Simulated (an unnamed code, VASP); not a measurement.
# Two plane-wave programs on Sr

```
CELL_PARAMETERS angstrom
4.26966 0.00000 0.00000
-2.13483 3.69763 0.00000
0.00000 0.00000 13.97306
ATOMIC_POSITIONS crystal
Sr 0.00000 0.00000 0.00000
Sr 0.00000 0.00000 0.50000
Sr 0.33333 0.66667 0.25000
Sr 0.66667 0.33333 0.75000
```

Alike in both runs: functional PBE; k mesh 9 × 9 × 3; occupations fermi-dirac, width 0.1 eV; no spin polarisation.

The unnamed code relaxed the structure, and its values are those at the end. VASP's run is a single point on that final structure, the one shown.

```csv
,VASP,unnamed code
version,VASP 6.6.1,unnamed code
potentials or method,"VASP PAW PBE potentials, release 64 (Sr_sv)","plane waves (420 eV) with PAW, scalar-relativistic"
plane-wave cutoff (eV),520,420
valence electrons in the cell,40,40
```

```csv
,VASP,unnamed code,unnamed code less VASP
pressure (GPa),0.0,0.0,-0.01
```
